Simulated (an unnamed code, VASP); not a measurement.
**Two plane-wave programs on Al**

The input INCAR:

```
SYSTEM = Al
ALGO     = Fast           ! electronic algorithm
EDIFF    = 1E-6           ! SCF threshold, eV
ENCUT    = 520            ! plane-wave cutoff, eV
GGA      = PE             ! functional
ISIF     = 2              ! what is computed and relaxed
ISMEAR   = 0              ! smearing method
LASPH    = .TRUE.         ! aspherical terms in the spheres
LCHARG   = .FALSE.        ! write CHGCAR
LREAL    = .FALSE.        ! projectors in reciprocal space
LWAVE    = .FALSE.        ! write WAVECAR
NBANDS   = 8              ! bands
NELM     = 100            ! most SCF steps
PREC     = Accurate       ! precision mode
SIGMA    = 0.15           ! smearing width, eV
```

The input KPOINTS:

```
k-points
0
G
  28 28 28
  0 0 0
```

Contents of POSCAR:

```
Al
1.0
   -1.7929300974      1.6221748501      1.6221748501
    1.6221748501     -1.7929300974      1.6221748501
    1.6221748501      1.6221748501     -1.7929300974
Al
1
Direct
    0.0000000000      0.0000000000      0.0000000000
```

Input for the unnamed code:

```yaml
crystal:
  lattice:
    - [-1.7929300974, 1.6221748501, 1.6221748501]
    - [1.6221748501, -1.7929300974, 1.6221748501]
    - [1.6221748501, 1.6221748501, -1.7929300974]
  atoms:
    - { symbol: Al, position: [0.0, 0.0, 0.0] }
basis:
  ecutwfc: 420
kpoints:
  mp_grid: { grid: [28, 28, 28] }
hamiltonian:
  xc: pbe
scf:
  occupations: { method: gaussian, width: 0.15 }
output:
  forces: true
  stress: true
  eigenvalues: true
  write_density: true
  write_potential: true
  elf: true
  volumetric_format: npy
```

Alike in both runs: task single point; functional PBE; k mesh 28 × 28 × 28; occupations gaussian, width 0.15 eV; no spin polarisation.

```csv
,VASP,unnamed code
version,VASP 6.6.1,unnamed code
potentials or method,"VASP PAW PBE potentials, release 64 (Al)","scalar-relativistic, plane waves, PAW"
plane-wave cutoff (eV),520,420
valence electrons in the cell,3,3
```

The unnamed code gave:

| Quantity | Value |
| --- | --- |
| gap on the k mesh at the Fermi level (eV) | none |
| pressure (GPa) | 3.4 |
| traceless stress, the component that is largest in VASP (GPa) | 6.82 |

Problem. Which values does VASP return?

Solution. gap on the k mesh at the Fermi level (eV): none; pressure (GPa): 3.4; traceless stress, the component that is largest in VASP (GPa): 6.79.

A gap of «none» marks a metal or a gap that the smearing closes. With one functional, cell and mesh, what is left measures potentials, basis and numerics.

Time and hardware:

- unnamed code: 20 s of wall time on 1 thread of an Intel Xeon Platinum 8259CL (Skylake/Cascade Lake), started by `dft run input.yaml --threads 1 --pin off --max-ram 2560MiB --backend cpu --events-out ev --progress --plain --runs-dir out`.

Each run was timed once on a host shared with other jobs, which can slow it. A time includes anything else that the run computed. The unnamed code was a development build.
